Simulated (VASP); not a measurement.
# Ga2SbP (P-4m2) in VASP: single point with HSE06

Aim: the single point of Ga2SbP with HSE06.

Program: VASP 6.6.1. These are calculated values, not measurements. Logs are shortened: lines on timing, memory, paths and dates and some standing lists are left out, and cuts for length are marked.

## Step 1: The cell of the first run

The structure is tetragonal, space group P-4m2 (No. 115). The conventional cell has a = 4.093 Å, b = 4.093 Å, c = 5.803 Å, α = 90.00°, β = 90.00°, γ = 90.00°. Within 3.2 Å of P (site symmetry -4m2) lie 4 Ga at 2.42 Å. Within 3.2 Å of Ga (site symmetry 2mm) lie 2 P at 2.42 Å and 2 Sb at 2.60 Å. Within 3.4 Å of Sb (site symmetry -4m2) lie 4 Ga at 2.60 Å.

## Step 2: Single point, HSE06

Input file POSCAR:

```
Ga2SbP
1.0
    4.0926218747      0.0000000000      0.0000000000
    0.0000000000      4.0926218747      0.0000000000
    0.0000000000      0.0000000000      5.8034925813
P Ga Sb
1 2 1
Direct
    0.0000000000      0.0000000000      0.0000000000
    0.0000000000      0.5000000000      0.7759653733
    0.5000000000      0.0000000000      0.2240346267
    0.5000000000      0.5000000000      0.5000000000
```

Input file INCAR.step1:

```
SYSTEM = Ga2SbP
PREC     = Accurate       ! precision mode
ENCUT    = 520            ! plane-wave cutoff, eV
EDIFF    = 1E-5           ! SCF threshold, eV
ISMEAR   = -1             ! smearing method
SIGMA    = 0.02           ! smearing width, eV
LREAL    = .FALSE.        ! projectors in reciprocal space
LASPH    = .TRUE.         ! aspherical terms in the spheres
NELM     = 80             ! most SCF steps
ALGO     = Normal         ! electronic algorithm
ISIF     = 2              ! what is computed and relaxed
LWAVE    = .TRUE.         ! write WAVECAR
LCHARG   = .FALSE.        ! write CHGCAR
GGA      = PE             ! functional
NBANDS   = 26             ! bands
```

Input file INCAR.step2:

```
SYSTEM = Ga2SbP
PREC     = Accurate       ! precision mode
ENCUT    = 520            ! plane-wave cutoff, eV
EDIFF    = 1E-7           ! SCF threshold, eV
ISMEAR   = -1             ! smearing method
SIGMA    = 0.02           ! smearing width, eV
LREAL    = .FALSE.        ! projectors in reciprocal space
LASPH    = .TRUE.         ! aspherical terms in the spheres
NELM     = 80             ! most SCF steps
ALGO     = Normal         ! electronic algorithm
ISIF     = 2              ! what is computed and relaxed
LWAVE    = .FALSE.        ! write WAVECAR
LCHARG   = .FALSE.        ! write CHGCAR
GGA      = PE             ! functional
LHFCALC  = .TRUE.         ! exact exchange
HFSCREEN = 0.2079         ! screening, 1/A
PRECFOCK = Normal       
ISTART   = 1            
NBANDS   = 26             ! bands
```

Input file KPOINTS:

```
regular mesh
0
G
  4 4 2
  0 0 0
```

Potentials or basis: VASP PAW PBE potentials, release 64 (P, Ga_d, Sb).

The run is started by

```
> cat potpaw_PBE.64/P/POTCAR potpaw_PBE.64/Ga_d/POTCAR potpaw_PBE.64/Sb/POTCAR > POTCAR
> cp INCAR.step1 INCAR
> mpirun -np 1 vasp_std > vasp.out
> cp INCAR.step2 INCAR
> mpirun -np 1 vasp_std > vasp.out
```

OUTCAR:

```text
SYSTEM = Ga2SbP
   PREC = Accurate
   ENCUT = 520
   EDIFF = 1E-7
   ISMEAR = -1
   LREAL = .FALSE.
   LASPH = .TRUE.
   NELM = 80
   ISIF = 2
   GGA = PE
   LHFCALC = .TRUE.
   HFSCREEN = 0.2079
   PRECFOCK = Normal
   ISTART = 1

 ion  position               nearest neighbor table
   1  0.000  0.000  0.000-   2 2.42   3 2.42   2 2.42   3 2.42
   2  0.000  0.500  0.776-   1 2.42   1 2.42   4 2.60   4 2.60
   3  0.500  0.000  0.224-   1 2.42   1 2.42   4 2.60   4 2.60
   4  0.500  0.500  0.500-   2 2.60   3 2.60   3 2.60   2 2.60

  LATTYP: Found a simple tetragonal cell.
 ALAT       =     4.0926218747
 C/A-ratio  =     1.4180378151

  Lattice vectors:

 A1 = (   4.0926218747,   0.0000000000,   0.0000000000)
 A2 = (   0.0000000000,   4.0926218747,   0.0000000000)
 A3 = (   0.0000000000,   0.0000000000,   5.8034925813)

Analysis of symmetry for initial positions (statically):
=====================================================================
 Subroutine PRICEL returns:
 Original cell was already a primitive cell.

 Routine SETGRP: Setting up the symmetry group for a
 simple tetragonal supercell.

 Subroutine GETGRP returns: Found  8 space group operations
 (whereof  8 operations were pure point group operations)
 out of a pool of 16 trial point group operations.

The static configuration has the point symmetry D_2d.

Analysis of symmetry for dynamics (positions and initial velocities):
=====================================================================
 Subroutine PRICEL returns:
 Original cell was already a primitive cell.

 Routine SETGRP: Setting up the symmetry group for a
 simple tetragonal supercell.

 Subroutine GETGRP returns: Found  8 space group operations
 (whereof  8 operations were pure point group operations)
 out of a pool of 16 trial point group operations.

The dynamic configuration has the point symmetry D_2d.

 Subroutine INISYM returns: Found  8 space group operations
 (whereof  8 operations are pure point group operations),
 and found     1 'primitive' translations

----------------------------------------------------------------------------------------

                                     Primitive cell

  volume of cell :      97.2059

  direct lattice vectors                    reciprocal lattice vectors
     4.092621875  0.000000000  0.000000000     0.244342143  0.000000000  0.000000000
     0.000000000  4.092621875  0.000000000     0.000000000  0.244342143  0.000000000
     0.000000000  0.000000000  5.803492581     0.000000000  0.000000000  0.172310033

  length of vectors
     4.092621875  4.092621875  5.803492581     0.244342143  0.244342143  0.172310033

  position of ions in fractional coordinates (direct lattice)
     0.000000000  0.000000000  0.000000000
     0.000000000  0.500000000  0.775965373
     0.500000000  0.000000000  0.224034627
     0.500000000  0.500000000  0.500000000

  ion indices of the primitive-cell ions
   primitive index   ion index
                 1           1
                 2           2
                 3           3
                 4           4

----------------------------------------------------------------------------------------

 KPOINTS: regular mesh

Automatic generation of k-mesh.
 Grid dimensions read from file:
 generate k-points for:    4    4    2

 Generating k-lattice:

  Cartesian coordinates                     Fractional coordinates (reciprocal lattice)
     0.061085536  0.000000000  0.000000000     0.250000000  0.000000000  0.000000000
     0.000000000  0.061085536  0.000000000     0.000000000  0.250000000  0.000000000
     0.000000000  0.000000000  0.086155017     0.000000000  0.000000000  0.500000000

  Length of vectors
     0.061085536  0.061085536  0.086155017

  Shift w.r.t. Gamma in fractional coordinates (k-lattice)
     0.000000000  0.000000000  0.000000000

 Subroutine IBZKPT returns following result:
 ===========================================

 Found     12 irreducible k-points:

 Following reciprocal coordinates:
            Coordinates               Weight
  0.000000  0.000000  0.000000      1.000000
  0.250000  0.000000  0.000000      4.000000
  0.500000  0.000000  0.000000      2.000000
  0.250000  0.250000  0.000000      4.000000
  0.500000  0.250000  0.000000      4.000000
  0.500000  0.500000  0.000000      1.000000
  0.000000  0.000000  0.500000      1.000000
  0.250000  0.000000  0.500000      4.000000
  0.500000  0.000000  0.500000      2.000000
  0.250000  0.250000  0.500000      4.000000
  0.500000  0.250000  0.500000      4.000000
  0.500000  0.500000  0.500000      1.000000
   k-points           NKPTS =     12   k-points in BZ     NKDIM =     32   number of bands    NBANDS=     26
   number of dos      NEDOS =    301   number of ions     NIONS =      4
   total plane-waves  NPLWV =  43200
   dimension x,y,z NGX =    30 NGY =   30 NGZ =   48
   dimension x,y,z NGXF=    60 NGYF=   60 NGZF=   96
   ions per type =               1   2   1
   NGX,Y,Z   is equivalent  to a cutoff of  12.19, 12.19, 13.75 a.u.
   NGXF,Y,Z  is equivalent  to a cutoff of  24.37, 24.37, 27.50 a.u.
 SYSTEM =  Ga2SbP
   PREC   = accura    normal or accurate (medium, high low for compatibility)
   ISTART =      1    job   : 0-new  1-cont  2-samecut
   ICHARG =      0    charge: 1-file 2-atom 10-const
   ISPIN  =      1    spin polarized calculation?
   LNONCOLLINEAR =      F non collinear calculations
   LSORBIT =      F    spin-orbit coupling
   LASPH  =      T    aspherical Exc in radial PAW
   ENCUT  =  520.0 eV  38.22 Ry    6.18 a.u.   7.61  7.61 10.79*2*pi/ulx,y,z
   NELM   =     80;   NELMIN=  2; NELMDL=  0     # of ELM steps
   EDIFF  = 0.1E-06   stopping-criterion for ELM
   LREAL  =      F    real-space projection
   EDIFFG = 0.1E-05   stopping-criterion for IOM
   NSW    =      0    number of steps for IOM
   IBRION =     -1    ionic relax: 0-MD 1-quasi-New 2-CG
   NFREE  =      0    steps in history (QN), initial steepest desc. (CG)
   ISIF   =      2    stress and relaxation
   ISYM   =      3    0-nonsym 1-usesym 2-fastsym
   POTIM  = 0.5000    time-step for ionic-motion
   TEBEG  =    0.0;   TEEND  =   0.0 temperature during run
   PSTRESS=    0.0 pullay stress
   NELECT =      36.0000    total number of electrons
   NUPDOWN=      -1.0000    fix difference up-down
   EMIN   =  10.00;   EMAX   =-10.00  energy-range for DOS
   EFERMI =   0.00;   METHOD = LEGACY
   ISMEAR =    -1;   SIGMA  =   0.02  broadening in eV -4-tet -1-fermi 0-gaus
   EFERMI_NEDOS =   21; number of points for ismear=-14 and -15
   IALGO  =     38    algorithm
   IMIX   =      1    mixing-type and parameters
     AMIX     =   0.40;   BMIX     =  1.00
     AMIX_MAG =   1.60;   BMIX_MAG =  1.00
  volume/ion in A,a.u.               =      24.30       163.99
  Fermi-wavevector in a.u.,A,eV,Ry     =   1.175650  2.221657 18.805337  1.382153
  Thomas-Fermi vector in A             =   2.312027
   LORBIT       =      0    0 simple, 1 ext, 2 COOP (PROOUT), +10 PAW based schemes
   GGA     = PE    functional components
   LHFCALC =     T    Hartree Fock is set to
   PRECFOCK=normal    Normal, Fast or Accurate (Low or Medium for compatibility)
   ENCUT4O =  -1.0   cutoff for four orbital integrals eV
   NKREDX  =     1    reduce k-point grid by
   NKREDY  =     1    reduce k-point grid by
   NKREDZ  =     1    reduce k-point grid by
   AEXX    =    0.2500 exact exchange contribution
   HFSCREEN=    0.2079 screening length (either q_TF or 0.3 A-1)
   HFSCREENC=   0.2079 screening length for correlation (either q_TF or 0.3 A-1)
   ENCUTFOCK=  -1.0 apply spherical cutoff to Coloumb kernel
   IVDW    =     0    specifies the selected vdW correction
   LEPSILON=     F    determine dielectric tensor
   LRPA    =     F    only Hartree local field effects (RPA)
 non-spin polarized calculation
  energy-cutoff  :      520.00
  volume of cell :       97.21
 maximum number of plane-waves:      2632
  NGX = 24; NGY = 24; NGZ = 36

 number of electron      36.0000032 magnetization

 Free energy of the ion-electron system (eV)
  ---------------------------------------------------
  ext. energy  EPLUGINS =         0.00000000
  ---------------------------------------------------
  free energy    TOTEN  =       -19.32696408 eV

  energy without entropy =      -19.32696408  energy(sigma->0) =      -19.32696408

 E-fermi :   5.0457     XC(G=0):  -7.8505

 val. band max:        4.6029065449   @ k =   0.0000   0.0000   0.0000
 cond. band min:       5.4839169622   @ k =   0.0000   0.0000   0.0000
 fundamental gap:      0.8810104173
 Fermi energy:         5.0456812058

 k-point     1 :       0.0000    0.0000    0.0000
  band No.  band energies     occupation
      1     -13.0819      2.00000
      2     -13.0347      2.00000
      3     -13.0347      2.00000
      4     -13.0234      2.00000
      5     -12.9935      2.00000
      6     -12.9935      2.00000
[... 18 lines left out ...]
     25      12.2102      0.00000
     26      14.3598      0.00000

 k-point     2 :       0.2500    0.0000    0.0000
  band No.  band energies     occupation
      1     -13.0745      2.00000
      2     -13.0455      2.00000
      3     -13.0296      2.00000
      4     -13.0181      2.00000
      5     -12.9992      2.00000
      6     -12.9992      2.00000
[... 18 lines left out ...]
     25      12.3890      0.00000
     26      12.8765      0.00000

 k-point     3 :       0.5000    0.0000    0.0000
  band No.  band energies     occupation
      1     -13.0692      2.00000
      2     -13.0563      2.00000
      3     -13.0213      2.00000
      4     -13.0166      2.00000
      5     -13.0079      2.00000
      6     -12.9997      2.00000
[... 224 lines left out ...]
 k-point    11 :       0.5000    0.2500    0.5000
  band No.  band energies     occupation
      1     -13.0764      2.00000
      2     -13.0618      2.00000
      3     -13.0292      2.00000
      4     -13.0046      2.00000
      5     -13.0030      2.00000
      6     -12.9938      2.00000
[... 18 lines left out ...]
     25      12.5131      0.00000
     26      12.6611      0.00000

 k-point    12 :       0.5000    0.5000    0.5000
  band No.  band energies     occupation
      1     -13.0849      2.00000
      2     -13.0672      2.00000
      3     -13.0300      2.00000
      4     -12.9939      2.00000
      5     -12.9939      2.00000
      6     -12.9891      2.00000
[... 18 lines left out ...]
     25      10.7404      0.00000
     26      10.7404      0.00000

------------------------ aborting loop because EDIFF is reached ----------------------------------------

  FORCE on cell =-STRESS in cart. coord.  units (eV):
  Direction    XX          YY          ZZ          XY          YZ          ZX
  --------------------------------------------------------------------------------------
  -------------------------------------------------------------------------------------
  Total        0.1619516      0.1619516     -0.3805866      0.0000000      0.0000000      0.0000000
  in kB        2.6693359      2.6693359     -6.2729443      0.0000000      0.0000000      0.0000000
  external PRESSURE =      -0.3114242 kB  Pullay stress =       0.0000000 kB

 VOLUME and BASIS-vectors are now :
 -----------------------------------------------------------------------------
  energy-cutoff  :      520.00
  volume of cell :       97.21
      direct lattice vectors                 reciprocal lattice vectors
     4.092621875  0.000000000  0.000000000     0.244342143  0.000000000  0.000000000
     0.000000000  4.092621875  0.000000000     0.000000000  0.244342143  0.000000000
     0.000000000  0.000000000  5.803492581     0.000000000  0.000000000  0.172310033

 POSITION                                       TOTAL-FORCE (eV/Angst)
 -----------------------------------------------------------------------------------
      0.00000      0.00000      0.00000         0.000000     -0.000000      0.000000
      0.00000      2.04631      4.50331        -0.000000      0.000000     -0.063367
      2.04631      0.00000      1.30018         0.000000      0.000000      0.063367
      2.04631      2.04631      2.90175         0.000000      0.000000      0.000000
 -----------------------------------------------------------------------------------
    total drift:                               -0.000000     -0.000002     -0.000000

  FREE ENERGIE OF THE ION-ELECTRON SYSTEM (eV)
  ---------------------------------------------------
  free  energy   TOTEN  =       -19.3269640766 eV

  energy  without entropy=      -19.3269640766  energy(sigma->0) =      -19.32696408
```

Run time: 29 min. Hardware: 1 thread of Intel Xeon Platinum 8488C (Sapphire Rapids), shared host; peak memory 0.35 GiB.

What came out:

```yaml
Free_energy: -19.3270 eV
Pressure: 0.0 GPa
Largest_force: 0.063 eV/Å
Band_gap_on_the_k_mesh: 0.88 eV
```

Forces on the atoms (eV/Å):
```
P    0.000  0.000  0.000
Ga   0.000  0.000 -0.063
Ga   0.000  0.000  0.063
Sb   0.000  0.000  0.000
```

Stress tensor (GPa, compression positive):
```
 0.27  0.00  0.00
 0.00  0.27  0.00
 0.00  0.00 -0.63
```

Caveat: the k points lie up to 0.54 Å⁻¹ apart; the PAW data sets were made with another functional, which shifts forces and pressure a little; spin-orbit coupling is left out, which moves the levels of the heavy elements. A k mesh can miss the band edges.
